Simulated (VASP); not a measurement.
# Sn (I4/mmm) in VASP: notebook, part 3 of 3

VASP 6.6.1.

### Step 6. Single point, r2SCAN (strain +0.015 along x and y, -0.030 along z)

The input, POSCAR:

```
Sn
1.0
   -1.9230715965      1.9230715965      1.8378122646
    1.9230715965     -1.9230715965      1.8378122646
    1.9230715965      1.9230715965     -1.8378122646
Sn
1
Direct
    0.0000000000      0.0000000000      0.0000000000
```

The input, INCAR.step1:

```
SYSTEM = Sn
ALGO     = Normal         ! electronic algorithm
EDIFF    = 1E-4           ! SCF threshold, eV
ENCUT    = 520            ! plane-wave cutoff, eV
GGA      = PE             ! functional
ISMEAR   = 0              ! smearing method
LASPH    = .TRUE.         ! aspherical terms in the spheres
LCHARG   = .FALSE.        ! write CHGCAR
LREAL    = .FALSE.        ! projectors in reciprocal space
LWAVE    = .TRUE.         ! write WAVECAR
NBANDS   = 13             ! bands
NELM     = 100            ! most SCF steps
PREC     = Accurate       ! precision mode
SIGMA    = 0.15           ! smearing width, eV
```

The input, INCAR.step2:

```
SYSTEM = Sn
ALGO     = Normal         ! electronic algorithm
EDIFF    = 1E-7           ! SCF threshold, eV
ENCUT    = 520            ! plane-wave cutoff, eV
ISIF     = 2              ! what is computed and relaxed
ISMEAR   = 0              ! smearing method
ISTART   = 1            
LASPH    = .TRUE.         ! aspherical terms in the spheres
LCHARG   = .TRUE.         ! write CHGCAR
LELF     = .TRUE.         ! ELF
LMIXTAU  = .TRUE.       
LREAL    = .FALSE.        ! projectors in reciprocal space
LVHAR    = .TRUE.       
LWAVE    = .FALSE.        ! write WAVECAR
METAGGA  = R2SCAN         ! meta-GGA
NBANDS   = 13             ! bands
NELM     = 100            ! most SCF steps
PREC     = Accurate       ! precision mode
SIGMA    = 0.15           ! smearing width, eV
```

The input, KPOINTS:

```
k-points
0
G
  18 18 18
  0 0 0
```

Potentials or basis: VASP PAW PBE potentials, release 64 (Sn_d).

The run is started by

```console
cat potpaw_PBE.64/Sn_d/POTCAR > POTCAR
cp INCAR.step1 INCAR
mpirun -np 1 vasp_std > vasp.out
cp INCAR.step2 INCAR
mpirun -np 1 vasp_std > vasp.out
```

OUTCAR:

```text
SYSTEM = Sn
   EDIFF = 1E-7
   ENCUT = 520
   ISIF = 2
   ISMEAR = 0
   ISTART = 1
   LASPH = .TRUE.
   LREAL = .FALSE.
   METAGGA = R2SCAN
   NELM = 100
   PREC = Accurate

 ion  position               nearest neighbor table
   1  0.000  0.000  0.000-

  LATTYP: Found a body centered tetragonal cell.
 ALAT       =     3.8461431930
 C/A-ratio  =     0.9556650246

  Lattice vectors:

 A1 = (  -1.9230715965,   1.9230715965,   1.8378122646)
 A2 = (   1.9230715965,  -1.9230715965,   1.8378122646)
 A3 = (   1.9230715965,   1.9230715965,  -1.8378122646)

Analysis of symmetry for initial positions (statically):
=====================================================================
 Subroutine PRICEL returns:
 Original cell was already a primitive cell.

 Routine SETGRP: Setting up the symmetry group for a
 body centered tetragonal supercell.

 Subroutine GETGRP returns: Found 16 space group operations
 (whereof 16 operations were pure point group operations)
 out of a pool of 16 trial point group operations.

The static configuration has the point symmetry D_4h.

Analysis of symmetry for dynamics (positions and initial velocities):
=====================================================================
 Subroutine PRICEL returns:
 Original cell was already a primitive cell.

 Routine SETGRP: Setting up the symmetry group for a
 body centered tetragonal supercell.

 Subroutine GETGRP returns: Found 16 space group operations
 (whereof 16 operations were pure point group operations)
 out of a pool of 16 trial point group operations.

The dynamic configuration has the point symmetry D_4h.

 Subroutine INISYM returns: Found 16 space group operations
 (whereof 16 operations are pure point group operations),
 and found     1 'primitive' translations

----------------------------------------------------------------------------------------

                                     Primitive cell

  volume of cell :      27.1864

  direct lattice vectors                    reciprocal lattice vectors
    -1.923071597  1.923071597  1.837812265     0.000000000  0.260000720  0.272062609
     1.923071597 -1.923071597  1.837812265     0.260000720  0.000000000  0.272062609
     1.923071597  1.923071597 -1.837812265     0.260000720  0.260000720  0.000000000

  length of vectors
     3.282371498  3.282371498  3.282371498     0.376322253  0.376322253  0.367696545

  position of ions in fractional coordinates (direct lattice)
     0.000000000  0.000000000  0.000000000

  ion indices of the primitive-cell ions
   primitive index   ion index
                 1           1

----------------------------------------------------------------------------------------

 KPOINTS: k-points

Automatic generation of k-mesh.
 Grid dimensions read from file:
 generate k-points for:   18   18   18

 Generating k-lattice:

  Cartesian coordinates                     Fractional coordinates (reciprocal lattice)
     0.000000000  0.014444484  0.015114589     0.055555556  0.000000000 -0.000000000
     0.014444484  0.000000000  0.015114589     0.000000000  0.055555556 -0.000000000
     0.014444484  0.014444484  0.000000000     0.000000000  0.000000000  0.055555556

  Length of vectors
     0.020906792  0.020906792  0.020427586

  Shift w.r.t. Gamma in fractional coordinates (k-lattice)
     0.000000000  0.000000000  0.000000000

 Subroutine IBZKPT returns following result:
 ===========================================

 Found    480 irreducible k-points:

 Following reciprocal coordinates:
            Coordinates               Weight
  0.000000  0.000000  0.000000      1.000000
  0.055556  0.000000  0.000000      8.000000
  0.111111  0.000000  0.000000      8.000000
  0.166667  0.000000  0.000000      8.000000
  0.222222  0.000000 -0.000000      8.000000
  0.277778  0.000000 -0.000000      8.000000
[... 16 lines left out ...]
 -0.277778  0.055556  0.000000     16.000000
 -0.222222  0.055556  0.000000     16.000000
 [... further k-points ...]
   k-points           NKPTS =    480   k-points in BZ     NKDIM =    480   number of bands    NBANDS=     13
   number of dos      NEDOS =    301   number of ions     NIONS =      1
   total plane-waves  NPLWV =  13824
   dimension x,y,z NGX =    24 NGY =   24 NGZ =   24
   dimension x,y,z NGXF=    48 NGYF=   48 NGZF=   48
   ions per type =               1
   NGX,Y,Z   is equivalent  to a cutoff of  12.16, 12.16, 12.16 a.u.
   NGXF,Y,Z  is equivalent  to a cutoff of  24.31, 24.31, 24.31 a.u.
 SYSTEM =  Sn
   PREC   = accura    normal or accurate (medium, high low for compatibility)
   ISTART =      1    job   : 0-new  1-cont  2-samecut
   ICHARG =      0    charge: 1-file 2-atom 10-const
   ISPIN  =      1    spin polarized calculation?
   LNONCOLLINEAR =      F non collinear calculations
   LSORBIT =      F    spin-orbit coupling
   LASPH  =      T    aspherical Exc in radial PAW
   ENCUT  =  520.0 eV  38.22 Ry    6.18 a.u.   6.10  6.10  6.10*2*pi/ulx,y,z
   NELM   =    100;   NELMIN=  2; NELMDL=  0     # of ELM steps
   EDIFF  = 0.1E-06   stopping-criterion for ELM
   LREAL  =      F    real-space projection
   EDIFFG = 0.1E-05   stopping-criterion for IOM
   NSW    =      0    number of steps for IOM
   IBRION =     -1    ionic relax: 0-MD 1-quasi-New 2-CG
   NFREE  =      0    steps in history (QN), initial steepest desc. (CG)
   ISIF   =      2    stress and relaxation
   ISYM   =      2    0-nonsym 1-usesym 2-fastsym
   POTIM  = 0.5000    time-step for ionic-motion
   TEBEG  =    0.0;   TEEND  =   0.0 temperature during run
   PSTRESS=    0.0 pullay stress
   NELECT =      14.0000    total number of electrons
   NUPDOWN=      -1.0000    fix difference up-down
   EMIN   =  10.00;   EMAX   =-10.00  energy-range for DOS
   EFERMI =   0.00;   METHOD = LEGACY
   ISMEAR =     0;   SIGMA  =   0.15  broadening in eV -4-tet -1-fermi 0-gaus
   EFERMI_NEDOS =   21; number of points for ismear=-14 and -15
   IALGO  =     38    algorithm
   IMIX   =      4    mixing-type and parameters
     AMIX     =   0.40;   BMIX     =  1.00
     AMIX_MAG =   1.60;   BMIX_MAG =  1.00
  volume/ion in A,a.u.               =      27.19       183.46
  Fermi-wavevector in a.u.,A,eV,Ry     =   1.312200  2.479699 23.427462  1.721870
  Thomas-Fermi vector in A             =   2.442609
   LORBIT       =      0    0 simple, 1 ext, 2 COOP (PROOUT), +10 PAW based schemes
   METAGGA = R2SCAN    functional components
   LHFCALC =     F    Hartree Fock is set to
   AEXX    =    0.0000 exact exchange contribution
   IVDW    =     0    specifies the selected vdW correction
   LEPSILON=     F    determine dielectric tensor
   LRPA    =     F    only Hartree local field effects (RPA)
 non-spin polarized calculation
 Gauss-broadening in eV      SIGMA  =   0.15
  energy-cutoff  :      520.00
  volume of cell :       27.19
 maximum number of plane-waves:       743
   NGX = 13   NGY = 13   NGZ = 13

 number of electron      13.9999999 magnetization

 Free energy of the ion-electron system (eV)
  ---------------------------------------------------
  ext. energy  EPLUGINS =         0.00000000
  ---------------------------------------------------
  free energy    TOTEN  =       -24.50667637 eV

  energy without entropy =      -24.50082057  energy(sigma->0) =      -24.50374847

 E-fermi :   8.0365     XC(G=0): -11.2591

 val. band max:        8.0306349943   @ k =  -0.3333   0.3889   0.3333
 cond. band min:       8.0511194560   @ k =   0.2222   0.1111   0.0556
 fundamental gap:      0.0204844617
 Fermi energy:         8.0365162342

 k-point     1 :       0.0000    0.0000    0.0000
  band No.  band energies     occupation
      1     -14.2425      2.00000
      2     -14.2301      2.00000
      3     -14.2300      2.00000
      4     -14.0983      2.00000
      5     -14.0705      2.00000
      6      -3.6203      2.00000
      7      16.3146      0.00000
      8      16.3147      0.00000
      9      16.7011      0.00000
     10      20.6201      0.00000
     11      20.7904      0.00000
     12      20.7904      0.00000
     13      21.4138      0.00000
[... 353 lines left out ...]
 k-point    24 :      -0.2222    0.0556    0.0000
  band No.  band energies     occupation
      1     -14.2507      2.00000
      2     -14.2146      2.00000
      3     -14.1524      2.00000
      4     -14.1040      2.00000
      5     -14.0823      2.00000
      6      -2.6908      2.00000
      7      11.6846      0.00000
      8      13.5699      0.00000
      9      15.0344      0.00000
     10      18.0655      0.00000
     11      18.8535      0.00000
     12      20.9689      0.00000
     13      23.3582      0.00000

 [... further k-points ...]
[... 5 lines left out ...]
  --------------------------------------------------------------------------------------
  -------------------------------------------------------------------------------------
  Total       -0.0034165     -0.0034165     -0.1844164      0.0000000      0.0000000      0.0000000
  in kB       -0.2013468     -0.2013468    -10.8682117      0.0000000      0.0000000      0.0000000
  external PRESSURE =      -3.7569684 kB  Pullay stress =       0.0000000 kB

 VOLUME and BASIS-vectors are now :
 -----------------------------------------------------------------------------
  energy-cutoff  :      520.00
  volume of cell :       27.19
      direct lattice vectors                 reciprocal lattice vectors
    -1.923071597  1.923071597  1.837812265     0.000000000  0.260000720  0.272062609
     1.923071597 -1.923071597  1.837812265     0.260000720  0.000000000  0.272062609
     1.923071597  1.923071597 -1.837812265     0.260000720  0.260000720  0.000000000

 POSITION                                       TOTAL-FORCE (eV/Angst)
 -----------------------------------------------------------------------------------
      0.00000      0.00000      0.00000        -0.000000      0.000000      0.000000
 -----------------------------------------------------------------------------------
    total drift:                               -0.000000     -0.000000      0.000000

  FREE ENERGIE OF THE ION-ELECTRON SYSTEM (eV)
  ---------------------------------------------------
  free  energy   TOTEN  =       -24.5066763712 eV

  energy  without entropy=      -24.5008205722  energy(sigma->0) =      -24.50374847
```

Wall time 8.9 min (1 thread of Oxide Virtual Turin-like, shared host); peak memory 0.23 GiB.

What came out:

| Property | Result |
| --- | --- |
| Free energy | -24.5067 eV |
| Pressure | -0.4 GPa |
| Band gap on the k mesh | zero (bands 7 and 8 overlap by 10.85 eV) |

Levels at points of the mesh, in eV from the Fermi level:
```
           k point  band 4  band 5  band 6  band 7  band 8  band 9  band 10  band 11
(0.00, 0.00, 0.00)  -22.13  -22.11  -11.66    8.28    8.28    8.66    12.58    12.75
(0.50, 0.00, 0.00)  -22.12  -22.03   -6.54   -4.65    3.55    5.57     8.35     8.35
(0.50, 0.50, 0.00)  -22.13  -22.04   -6.87   -4.77    4.17    6.40     9.02     9.18
(0.50, 0.50, 0.50)  -22.06  -22.04   -2.39   -0.90   -0.90    0.05     4.00     4.44
```

Caveat: the cell differs from its parent crystal (strain +0.015 along x and y, -0.030 along z); the PAW data sets were made with another functional, which shifts forces and pressure a little; spin-orbit coupling is left out, which moves the levels of the heavy elements.

### Step 7. The runs side by side

```tsv
cell	gap on the mesh (eV)	pressure (GPa)
a = 3.364 Å, angles 109.1, 109.1, 110.3°, 1 atom	none	-3.5
a = 3.265 Å, angles 109.1, 109.1, 110.3°, 1 atom	none	0.4
a = 3.266 Å, angles 110.3, 110.3, 107.8°, 1 atom	none	0.4
a = 3.282 Å, angles 110.7, 110.7, 107.0°, 1 atom	none	-0.3
a = 3.282 Å, angles 108.3, 108.3, 111.9°, 1 atom	none	-0.4
```

Alike in all rows: task single point; level r2SCAN; potentials or basis VASP PAW PBE potentials, release 64 (Sn_d); no spin polarisation; k mesh 18 × 18 × 18; cutoff (eV) 520; smearing gaussian 0.15 eV.

Caveats: the PAW data sets were made with another functional, which shifts forces and pressure a little; spin-orbit coupling is left out, which moves the levels of the heavy elements; the cell stands under tension (at least some runs).

Total energies depend on the potentials used, so only differences within one code and one set of settings carry meaning.

The gap in the log of VASP goes by the Fermi energy; the results here count the filled bands.